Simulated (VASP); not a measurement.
## TbSbC2: single point with PBE

Crystal: TbSbC2.

```
Tb Sb C
1.0
     3.01851   -3.02053    0.00000
     3.01851    3.02053    0.00000
     0.00000    0.00000    4.71524
Tb Sb C
1 1 2
Cartesian
  0.0000 0.0000 2.3576
  3.0185 0.0000 0.0000
  3.0185 2.3648 0.0000
  3.0185 -2.3648 0.0000
```

The cell was generated, and may not be a known phase.

```json
{"Program": "VASP 6.6.1", "Task": "single point", "Functional": "PBE", "Potentials or basis": "VASP PAW PBE potentials, release 64 (Tb_3, Sb, C), 4f in core", "Cutoff": "600 eV", "k mesh": "6 × 6 × 4", "Occupations": "gaussian, width 0.1 eV", "Spin": "no spin polarisation", "Dipole correction": "no", "Further INCAR settings": "ALGO = Normal; EDIFF = 1e-06; NBANDS = 19"}
```

* Pressure: 0.3 GPa
* Largest force: 0.065 eV/Å
* Band gap on the k mesh: zero (bands 11 and 12 overlap by 1.16 eV)

Forces on the atoms (eV/Å):
```
Tb   0.000  0.000  0.000
Sb   0.000  0.000  0.000
C    0.000 -0.065  0.000
C    0.000  0.065  0.000
```

Stress tensor (GPa, compression positive):
```
0.21 0.00 0.00
0.00 0.18 0.00
0.00 0.00 0.61
```

Levels at points of the mesh, in eV from the Fermi level:
```csv
k point,band 7,band 8,band 9,band 10,band 11,band 12,band 13,band 14,band 15,band 16
"(0.00, 0.00, 0.00)",-4.01,-3.87,-1.39,-0.94,-0.55,-0.47,0.18,0.96,2.12,2.82
"(0.50, 0.00, 0.00)",-4.55,-3.26,-3.07,-2.32,-1.85,0.86,1.01,2.43,2.53,3.16
"(0.50, 0.50, 0.00)",-5.91,-3.14,-1.86,-1.37,-0.12,0.88,1.09,1.62,2.86,2.90
"(0.00, 0.00, 0.50)",-6.22,-4.46,-3.06,-1.01,0.40,0.48,1.21,2.00,2.71,2.88
"(0.50, 0.00, 0.50)",-5.48,-4.97,-3.30,-2.81,-0.95,-0.46,1.69,2.92,3.19,3.58
"(0.50, 0.50, 0.50)",-6.22,-5.52,-2.60,-1.59,0.30,1.86,2.32,3.27,3.67,3.89
```

Run time: 37 s on 1 thread of Intel(R) Xeon(R) Platinum 8488C (Sapphire Rapids), on a shared host, peak memory 0.28 GiB.

Caveat: spin-orbit coupling is left out, which moves the levels of the heavy elements; the 4f electrons are frozen in the core, so they carry no moment and show no levels. Spin polarisation is off, so any magnetic state and its effect on volume and gap are missing.
